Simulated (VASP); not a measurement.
Runs of VASP 6.6.1 on PbS2. The structure is that of space group Fm-3m (No. 225), or close to it. The cells are those of the table. 

```csv
level,potentials or basis,cell,smearing,gap on the mesh (eV),pressure (GPa)
PBE,"VASP PAW PBE potentials, release 64 (Pb_d, S)","a = 4.796 Å, angles 60.0°, 3 atoms",tetrahedron,none,0.2
PBE,"VASP PAW PBE potentials, release 64 (Pb_d, S)","a = 4.706 Å, angles 60.0°, 3 atoms",gaussian 0.05 eV,none,2.8
PBE,"VASP PAW PBE potentials, release 64 (Pb_d, S)","a = 4.827 Å, angles 60.0°, 3 atoms",gaussian 0.05 eV,none,-0.8
PBE,"VASP PAW PBE potentials, release 64 (Pb_d, S)","a = 4.766 Å, angles 60.0°, 3 atoms",gaussian 0.05 eV,none,0.8
PBE,"VASP PAW PBE potentials, release 64 (Pb_d, S)","a = 4.796 Å, angles 60.0°, 3 atoms",gaussian 0.05 eV,none,0.0
PBE,"VASP PAW PBE potentials, release 64 (Pb_d, S)","a = 4.419 Å, angles 60.0°, 3 atoms",gaussian 0.05 eV,none,(a)
PBE,"VASP PAW PBE potentials, release 64 (Pb_d, S)","a = 4.763 Å, angles 60.0°, 3 atoms",gaussian 0.05 eV,none,0.9
PBEsol,"VASP PAW PBE potentials, release 64 (Pb_d, S)","a = 4.796 Å, angles 60.0°, 3 atoms",gaussian 0.05 eV,none,(b)
PBE,"VASP PAW PBE potentials, release 64 (Pb_d, S)","a = 4.590 Å, angles 60.0°, 3 atoms",gaussian 0.05 eV,none,8.1
LDA,"VASP PAW LDA potentials, release 64 (Pb_d, S)","a = 4.796 Å, angles 60.0°, 3 atoms",gaussian 0.05 eV,none,(c)
PBE,"VASP PAW PBE potentials, release 64 (Pb_d, S)","a = 4.731 Å, angles 60.0°, 3 atoms",gaussian 0.05 eV,none,2.0
```

Alike in all rows: task single point; no spin polarisation; k mesh 10 × 10 × 10; cutoff (eV) 500.

Question: Fill in the values left out.

Answer: (a) 19.7; (b) -2.8; (c) -4.3.

Caveats: spin-orbit coupling is left out, which moves the levels of the heavy elements; the cell stands under pressure (at least some runs); tetrahedron occupations give inexact forces and stress in metals (at least some runs); the PAW data sets were made with another functional, which shifts forces and pressure a little (at least some runs); the cell stands under tension (at least some runs).

A k mesh can miss the band edges, and the runs leave out spin-orbit coupling on Pb.

A gap of «none» marks levels without a gap at the run's occupations.

Wall time of the runs with 3 atoms in the input: LDA single point, 87 s; PBE single point (9 runs), 68 s to 1.9 min each; PBEsol single point, 1.8 min. They ran on one MPI rank of Intel Xeon 8259CL. Launch command: `mpirun -np 1 vasp_std > vasp.out`. The times give a sense of scale, and aren't a controlled comparison. The hosts were shared with other jobs, which can slow a run.
